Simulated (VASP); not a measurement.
# Mn3Si (Fm-3m) in VASP: further runs, part 2 of 2

VASP 6.6.1. Earlier steps stand in the parts before.

## (5) Single point, LDA, collinear spin, ferrimagnetic start

Input file INCAR:

```
  PREC = Accurate
  ENCUT = 520
  EDIFF = 1E-6
  ISMEAR = -1
  SIGMA = 0.05
  LREAL = False
  LASPH = True
  NELM = 150
  ALGO = Normal
  ISIF = 2
  LWAVE = False
  LCHARG = False
  ISPIN = 2
  MAGMOM = 3.132 -0.886 -0.886 0
  LORBIT = 11
  NUPDOWN = 1.36
  LMAXMIX = 4
  NBANDS = 34
```

Input file KPOINTS:

```
Automatic mesh
0
Gamma
  10 10 10
```

Input file POSCAR:

```
Mn3Si
1.0
    0.0000000000      2.8610000000      2.8610000000
    2.8610000000      0.0000000000      2.8610000000
    2.8610000000      2.8610000000      0.0000000000
Mn Si
3 1
Direct
    0.5000000000      0.5000000000      0.5000000000
    0.2500000000      0.2500000000      0.2500000000
    0.7500000000      0.7500000000      0.7500000000
    0.0000000000      0.0000000000      0.0000000000
```

Potentials or basis: VASP PAW LDA potentials, release 64 (Mn_pv, Si).

Launch:

```console
cat potpaw_LDA.64/Mn_pv/POTCAR potpaw_LDA.64/Si/POTCAR > POTCAR
mpirun -np 1 vasp_std > vasp.out
```

OUTCAR:

```text
PREC = Accurate
   ENCUT = 520
   EDIFF = 1E-6
   ISMEAR = -1
   LREAL = False
   LASPH = True
   NELM = 150
   ISIF = 2
   ISPIN = 2
   LORBIT = 11
   NUPDOWN = 1.36

 ion  position               nearest neighbor table
   1  0.500  0.500  0.500-   2 2.48   2 2.48   2 2.48   3 2.48   3 2.48   3 2.48   3 2.48   2 2.48
                             4 2.86   4 2.86   4 2.86   4 2.86   4 2.86   4 2.86
   2  0.250  0.250  0.250-   4 2.48   4 2.48   4 2.48   1 2.48   1 2.48   1 2.48   4 2.48   1 2.48
                             3 2.86   3 2.86   3 2.86   3 2.86   3 2.86   3 2.86
   3  0.750  0.750  0.750-   1 2.48   1 2.48   1 2.48   4 2.48   4 2.48   4 2.48   4 2.48   1 2.48
                             2 2.86   2 2.86   2 2.86   2 2.86   2 2.86   2 2.86
   4  0.000  0.000  0.000-   3 2.48   3 2.48   3 2.48   2 2.48   2 2.48   2 2.48   3 2.48   2 2.48
                             1 2.86   1 2.86   1 2.86   1 2.86   1 2.86   1 2.86

  LATTYP: Found a face centered cubic cell.
 ALAT       =     5.7220000000

  Lattice vectors:

 A1 = (   0.0000000000,   2.8610000000,   2.8610000000)
 A2 = (   2.8610000000,   0.0000000000,   2.8610000000)
 A3 = (   2.8610000000,   2.8610000000,   0.0000000000)

Analysis of symmetry for initial positions (statically):
=====================================================================
 Subroutine PRICEL returns:
 Original cell was already a primitive cell.

 Routine SETGRP: Setting up the symmetry group for a
 face centered cubic supercell.

 Subroutine GETGRP returns: Found 48 space group operations
 (whereof 48 operations were pure point group operations)
 out of a pool of 48 trial point group operations.

The static configuration has the point symmetry O_h .

Analysis of symmetry for dynamics (positions and initial velocities):
=====================================================================
 Subroutine PRICEL returns:
 Original cell was already a primitive cell.

 Routine SETGRP: Setting up the symmetry group for a
 face centered cubic supercell.

 Subroutine GETGRP returns: Found 48 space group operations
 (whereof 48 operations were pure point group operations)
 out of a pool of 48 trial point group operations.

The dynamic configuration has the point symmetry O_h .

Analysis of structural, dynamic, and magnetic symmetry:
=====================================================================
 Subroutine PRICEL returns:
 Original cell was already a primitive cell.

 Routine SETGRP: Setting up the symmetry group for a
 face centered cubic supercell.

 Subroutine GETGRP returns: Found 48 space group operations
 (whereof 48 operations were pure point group operations)
 out of a pool of 48 trial point group operations.

The overall configuration has the point symmetry O_h .

 Subroutine INISYM returns: Found 48 space group operations
 (whereof 48 operations are pure point group operations),
 and found     1 'primitive' translations

----------------------------------------------------------------------------------------

                                     Primitive cell

  volume of cell :      46.8364

  direct lattice vectors                    reciprocal lattice vectors
     0.000000000  2.861000000  2.861000000    -0.174764069  0.174764069  0.174764069
     2.861000000  0.000000000  2.861000000     0.174764069 -0.174764069  0.174764069
     2.861000000  2.861000000  0.000000000     0.174764069  0.174764069 -0.174764069
[... 89 lines left out ...]
   LREAL  =      F    real-space projection
   EDIFFG = 0.1E-04   stopping-criterion for IOM
   NSW    =      0    number of steps for IOM
   IBRION =     -1    ionic relax: 0-MD 1-quasi-New 2-CG
   NFREE  =      0    steps in history (QN), initial steepest desc. (CG)
   ISIF   =      2    stress and relaxation
   ISYM   =      2    0-nonsym 1-usesym 2-fastsym
   POTIM  = 0.5000    time-step for ionic-motion
   TEBEG  =    0.0;   TEEND  =   0.0 temperature during run
   PSTRESS=    0.0 pullay stress
   NELECT =      43.0000    total number of electrons
   NUPDOWN=       1.3600    fix difference up-down
   EMIN   =  10.00;   EMAX   =-10.00  energy-range for DOS
   EFERMI =   0.00;   METHOD = LEGACY
   ISMEAR =    -1;   SIGMA  =   0.05  broadening in eV -4-tet -1-fermi 0-gaus
   EFERMI_NEDOS =   21; number of points for ismear=-14 and -15
   IALGO  =     38    algorithm
   IMIX   =      4    mixing-type and parameters
     AMIX     =   0.40;   BMIX     =  1.00
     AMIX_MAG =   1.60;   BMIX_MAG =  1.00
  volume/ion in A,a.u.               =      11.71        79.02
  Fermi-wavevector in a.u.,A,eV,Ry     =   1.591121  3.006782 34.445395  2.531665
  Thomas-Fermi vector in A             =   2.689710
   LORBIT       =     11    0 simple, 1 ext, 2 COOP (PROOUT), +10 PAW based schemes
   GGA     = CA    functional components
   LHFCALC =     F    Hartree Fock is set to
   AEXX    =    0.0000 exact exchange contribution
   IVDW    =     0    specifies the selected vdW correction
   LEPSILON=     F    determine dielectric tensor
   LRPA    =     F    only Hartree local field effects (RPA)
 spin polarized calculation
  energy-cutoff  :      520.00
  volume of cell :       46.84
 maximum number of plane-waves:      1295
   NGX = 15   NGY = 15   NGZ = 15

 number of electron      43.0000044 magnetization       1.3600001

 Free energy of the ion-electron system (eV)
  ---------------------------------------------------
  ext. energy  EPLUGINS =         0.00000000
  ---------------------------------------------------
  free energy    TOTEN  =       -37.24637795 eV

  energy without entropy =      -37.20515327  energy(sigma->0) =      -37.22576561

 E-fermi :   9.9624     XC(G=0): -13.3984

 val. band max:       10.0478391916   @ k =   0.3000   0.2000   0.1000
 cond. band min:       9.9698919618   @ k =  -0.4000   0.5000   0.1000
 fundamental gap:     -0.0779472298
 Fermi energy:        10.0486785163

 spin component 1

 k-point     1 :       0.0000    0.0000    0.0000
  band No.  band energies     occupation
      1     -38.5814      1.00000
      2     -38.5814      1.00000
      3     -38.5814      1.00000
      4     -37.0837      1.00000
      5     -37.0837      1.00000
      6     -37.0837      1.00000
[... 853 lines left out ...]
     32      18.9494      0.00000
     33      20.6068      0.00000

 [... further k-points ...]

 spin component 2

 k-point     1 :       0.0000    0.0000    0.0000
  band No.  band energies     occupation
      1     -37.5199      1.00000
      2     -37.5199      1.00000
      3     -37.5199      1.00000
      4     -37.4582      1.00000
      5     -37.4582      1.00000
      6     -37.4582      1.00000
[... 853 lines left out ...]
     32      18.9848      0.00000
     33      20.7609      0.00000

 [... further k-points ...]

 [bands above 33 left out]

------------------------ aborting loop because EDIFF is reached ----------------------------------------

  FORCE on cell =-STRESS in cart. coord.  units (eV):
  Direction    XX          YY          ZZ          XY          YZ          ZX
  --------------------------------------------------------------------------------------
  -------------------------------------------------------------------------------------
  Total       -7.1975346     -7.1975346     -7.1975346     -0.0000000      0.0000000     -0.0000000
  in kB     -246.2128853   -246.2128853   -246.2128853     -0.0000000      0.0000000     -0.0000000
  external PRESSURE =    -246.2128853 kB  Pullay stress =       0.0000000 kB

 VOLUME and BASIS-vectors are now :
 -----------------------------------------------------------------------------
  energy-cutoff  :      520.00
  volume of cell :       46.84
      direct lattice vectors                 reciprocal lattice vectors
     0.000000000  2.861000000  2.861000000    -0.174764069  0.174764069  0.174764069
     2.861000000  0.000000000  2.861000000     0.174764069 -0.174764069  0.174764069
     2.861000000  2.861000000  0.000000000     0.174764069  0.174764069 -0.174764069

 POSITION                                       TOTAL-FORCE (eV/Angst)
 -----------------------------------------------------------------------------------
      2.86100      2.86100      2.86100         0.000000     -0.000000      0.000000
      1.43050      1.43050      1.43050         0.000000      0.000000      0.000000
      4.29150      4.29150      4.29150        -0.000000     -0.000000     -0.000000
      0.00000      0.00000      0.00000         0.000000     -0.000000      0.000000
 -----------------------------------------------------------------------------------
    total drift:                                0.000000     -0.000000      0.000000

  FREE ENERGIE OF THE ION-ELECTRON SYSTEM (eV)
  ---------------------------------------------------
  free  energy   TOTEN  =       -37.2463779464 eV

  energy  without entropy=      -37.2051532714  energy(sigma->0) =      -37.22576561

 total charge

# of ion       s       p       d       tot
------------------------------------------
    1        0.375   6.347   5.102  11.823
    2        0.335   6.344   5.243  11.922
    3        0.335   6.344   5.243  11.922
    4        0.726   0.890   0.000   1.616
--------------------------------------------------
tot          1.771  19.924  15.587  37.282

 magnetization (x)

# of ion       s       p       d       tot
------------------------------------------
    1        0.017   0.018   2.194   2.229
    2       -0.004  -0.009  -0.457  -0.470
    3       -0.004  -0.009  -0.457  -0.470
    4        0.018   0.012   0.000   0.029
--------------------------------------------------
tot          0.026   0.011   1.281   1.318
```

stdout:

```text
POSCAR found type information on POSCAR MnSi
 POSCAR found :  2 types and       4 ions
 scaLAPACK will be used
 LDA part: xc-table for (Slater(with rela. corr.)+CA(PZ))
 , standard interpolation
 POSCAR, INCAR and KPOINTS ok, starting setup
 FFT: planning ... GRIDC
 FFT: planning ... GRID_SOFT
 FFT: planning ... GRID
 WAVECAR not read
 entering main loop
```

Wall time 69 s (1 thread of Intel Xeon 6975P-C (Granite Rapids), shared host); peak memory 0.22 GiB.

What came out:

* Free energy: -37.2464 eV
* Pressure: -24.6 GPa
* Net moment: 1.36 μB per cell
* Site moments: Mn +2.23, -0.47 (each value once); Si +0.03 μB
* Valence electrons inside the program's atomic spheres: Mn 11.82, 11.92 (each value once); Si 1.62

Caveat: the cell stands under tension; the total moment is fixed, so each spin has its own Fermi level and the state may be an excited one.

## (6) The runs side by side

| fixed moment (μB) | pressure (GPa) | moment (μB) |
| --- | --- | --- |
| 0.94 | -24.1 | 0.94 |
| 1.21 | -24.3 | 1.21 |
| 1.36 | -24.6 | 1.36 |

Alike in all rows: task single point; level LDA; potentials or basis VASP PAW LDA potentials, release 64 (Mn_pv, Si); spin collinear, ferrimagnetic start; cell as given; k mesh 10 × 10 × 10; cutoff (eV) 520; smearing fermi-dirac 0.05 eV.

Caveats: the cell stands under tension; the total moment is fixed, so each spin has its own Fermi level and the state may be an excited one.

Absolute energies hang on the potentials; compare differences alone.
